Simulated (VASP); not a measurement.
Runs of VASP 6.6.1 on Co. The structure is that of space group Pm-3m (No. 221), or close to it. The cells are those of the table. This isn't the form of Co at room conditions, which is hcp.

| task | cell | k mesh | gap on the mesh (eV) | pressure (GPa) |
| --- | --- | --- | --- | --- |
| single point | a = 2.219 Å, 1 atom | 16 × 16 × 16 | none | 8.5 |
| single point | a = 2.250 Å, 1 atom | 14 × 14 × 14 | none | (a) |
| relaxation of cell and atoms | relaxed from a = 2.287 Å, 1 atom | 14 × 14 × 14 | none | -0.1 |
| single point | a = 2.250 Å, 1 atom | 16 × 16 × 16 | none | -1.0 |
| single point | a = 2.188 Å, 1 atom | 16 × 16 × 16 | none | 20.0 |

Alike in all rows: level PBEsol; potentials or basis VASP PAW PBE potentials, release 64 (Co_sv); no spin polarisation; cutoff (eV) 690; smearing fermi-dirac 0.1 eV.

Question: Fill in the values left out.

Answer: (a) -1.1.

Caveats: the PAW data sets were made with another functional, which shifts forces and pressure a little; the run has no spin polarisation; the cell stands under pressure (at least some runs).

A gap of «none» marks levels without a gap at the run's occupations.

Wall-clock times: PBEsol single point (4 runs), 14 to 30 s each; PBEsol cell relaxation, 30 s. They ran on one MPI rank of various AMD EPYC and Intel Xeon processors. Launch command: `mpirun -np 1 vasp_std > vasp.out`. This isn't a like-for-like benchmark. The hosts were shared with other jobs, which can slow a run.
